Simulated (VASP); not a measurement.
A run of VASP 6.6.1:

File INCAR:

```
ALGO = Fast ; EDIFF = 1E-6
ENCUT = 520 ; GGA = PE
ISIF = 2 ; ISMEAR = 0
LASPH = True ; LCHARG = False
LREAL = False ; LWAVE = False
NBANDS = 12 ; NELM = 80
PREC = Accurate ; SIGMA = 0.15
```

KPOINTS

```
k-points
0
Gamma
  18 18 18
```

The input POSCAR:

```
Cd
1.0
    0.0000000000      2.3732315045      2.0336220762
    2.3732315045      0.0000000000      2.0336220762
    2.3732315045      2.3732315045      0.0000000000
Cd
1
Direct
    0.0000000000      0.0000000000      0.0000000000
```

Potentials or basis: VASP PAW PBE potentials, release 64 (Cd).

Launch:

```bash
$ cat potpaw_PBE.64/Cd/POTCAR > POTCAR
$ mpirun -np 1 vasp_std > vasp.out
```

Hardware: 1 thread of AMD EPYC 7R13 (shared host).

Problem. How long does it take, and how much memory?

Solution. Run time: 2.3 min on 1 thread of AMD EPYC 7R13, on a shared host, peak memory 0.24 GiB. Counts: scf iterations 11, k points 480.
